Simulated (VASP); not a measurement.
Runs of VASP 6.6.1 on Y. The structure is that of space group P6_3/mmc (No. 194), or close to it. The cells are those of the table. 

```csv
cell,k mesh,gap on the mesh (eV),pressure (GPa)
"a = 3.343, b = 3.343, c = 10.751 Å, angles 90.0, 90.0, 120.0°, 4 atoms",12 × 12 × 4,none,6.8
"a = 3.442, b = 3.442, c = 11.068 Å, angles 90.0, 90.0, 120.0°, 4 atoms",12 × 12 × 4,none,(b)
"a = 3.489, b = 3.489, c = 11.219 Å, angles 90.0, 90.0, 120.0°, 4 atoms",12 × 12 × 4,none,-0.1
"a = 3.489, b = 3.489, c = 11.219 Å, angles 90.0, 90.0, 120.0°, 4 atoms",10 × 10 × 3,none,-0.2
"a = 3.393, b = 3.393, c = 10.912 Å, angles 90.0, 90.0, 120.0°, 4 atoms",12 × 12 × 4,none,4.1
"a = 3.535, b = 3.535, c = 11.367 Å, angles 90.0, 90.0, 120.0°, 4 atoms",12 × 12 × 4,none,(a)
```

Alike in all rows: task single point; level LDA; potentials or basis VASP PAW LDA potentials, release 64 (Y_sv); no spin polarisation; cutoff (eV) 520; smearing fermi-dirac 0.1 eV.

Task: Fill in the values left out.

Result: (a) -1.8; (b) 1.8.

Caveats: the cell stands under pressure (at least some runs).

A k mesh can miss the band edges, and the runs leave out spin-orbit coupling on Y.

A gap of «none» marks levels without a gap at the run's occupations.

Run times: 6 timed runs behind this (LDA single point; inputs of 4 atoms) took 94 s to 3.3 min of wall time each (median 2.6 min), on one MPI rank of Intel Xeon Platinum 8488C (Sapphire Rapids). Launch command: `mpirun -np 1 vasp_std > vasp.out`. The hosts were shared with other jobs, which can slow a run.
